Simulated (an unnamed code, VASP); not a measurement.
# One calculation of Te2Mo, two programs

Contents of POSCAR:

```
Te2Mo
1.0
    3.7038156058      0.0000000000      0.0000000000
   -1.8519078029      3.0842292361      0.0000000000
    0.0000000000      0.0000000000     31.5341825584
Mo Te
1 2
Direct
    0.3314188324      0.6628376648      0.2854045759
    0.6676239171      0.3352478342      0.3413428806
    0.6676239171      0.3352478342      0.2294662713
```

Contents of INCAR.step1:

```
PREC     = Accurate       # precision mode
ENCUT    = 520            # plane-wave cutoff, eV
ISMEAR   = 0              # smearing method
SIGMA    = 0.01           # smearing width, eV
LREAL    = False          # projectors in reciprocal space
LASPH    = True           # aspherical terms in the spheres
NELM     = 80             # most SCF steps
LDIPOL   = True         
IDIPOL   = 3            
DIPOL    = 0.5 0.5 0.285
NBANDS   = 20             # bands
GGA      = PE             # functional
ALGO     = Normal         # electronic algorithm
EDIFF    = 1E-4           # SCF threshold, eV
LWAVE    = True           # write WAVECAR
LCHARG   = False          # write CHGCAR
```

Contents of INCAR.step2:

```
PREC     = Accurate       # precision mode
ENCUT    = 520            # plane-wave cutoff, eV
EDIFF    = 1E-6           # SCF threshold, eV
ISMEAR   = 0              # smearing method
SIGMA    = 0.01           # smearing width, eV
LREAL    = False          # projectors in reciprocal space
LASPH    = True           # aspherical terms in the spheres
NELM     = 80             # most SCF steps
ALGO     = Normal         # electronic algorithm
ISIF     = 2              # what is computed and relaxed
LWAVE    = False          # write WAVECAR
LCHARG   = False          # write CHGCAR
LDIPOL   = True         
IDIPOL   = 3            
DIPOL    = 0.5 0.5 0.285
METAGGA  = R2SCAN         # meta-GGA
LMIXTAU  = True         
NBANDS   = 20             # bands
ISTART   = 1
```

Contents of KPOINTS:

```
regular mesh
0
Gamma
  12 12 1
```

Input for the unnamed code:

```yaml
crystal:
  lattice:
    - [3.7038156058, 0.0, 0.0]
    - [-1.8519078029, 3.0842292361, 0.0]
    - [0.0, 0.0, 31.5341825584]
  atoms:
    - { symbol: Mo, position: [0.3314188324, 0.6628376648, 0.2854045759] }
    - { symbol: Te, position: [0.6676239171, 0.3352478342, 0.3413428806] }
    - { symbol: Te, position: [0.6676239171, 0.3352478342, 0.2294662713] }
  periodic: [true, true, false]
kpoints:
  mp_grid: { grid: [12, 12, 1] }
  band_path:
    path:
      - [0.0, 0.0, 0.0]
      - [0.5, 0.0, 0.0]
      - [0.3333333333, 0.3333333333, 0.0]
      - [0.346354, 0.325521, 0.0]
      - [0.354167, 0.322917, 0.0]
    npoints: 1
hamiltonian:
  xc: r2scan
scf:
  occupations: { method: fixed }
  n_extra_bands: 4
output:
  forces: true
  stress: true
  eigenvalues: true
```

Change from the starting cell: uniaxial_x strain +4.0%.

Alike in both runs: task single point; functional r2SCAN; k mesh 12 × 12 × 1; no spin polarisation.

|  | VASP | unnamed code |
| --- | --- | --- |
| version | VASP 6.6.1 | unnamed code |
| potentials or method | VASP PAW PBE potentials, release 64 (Mo_sv, Te) | plane waves, PAW |
| plane-wave cutoff (eV) | 520 | 500 |
| occupations | gaussian, width 0.01 eV | fixed |
| valence electrons in the cell | 26 | 46 |

```tsv
	VASP	unnamed code	unnamed code less VASP
gap on the k mesh at the Fermi level (eV)	0.97	0.96	-0.001
rms of the force components (eV/Å)	0.014	0.001	-0.0126
```

VASP's potentials were made for PBE, not for r2SCAN. Atom by atom the forces differ by 0.013 eV/Å (rms over components). VASP's potentials hold 26 valence electrons a cell and the unnamed code's 46, so a difference there can come from the potentials and not from the codes.

Spin-orbit coupling is off throughout.

How long it took:

- unnamed code: 36 s of wall time on 2 threads of an AMD EPYC 7R13 (Zen 3), started by `dft run input.yaml --threads 2 --pin off --max-ram 18432MiB --backend cpu --events-out ev --progress --plain --runs-dir out`.

Each run was timed once on a shared host, so it is rough. A run may also have computed things that aren't shown. The unnamed code was a development build.
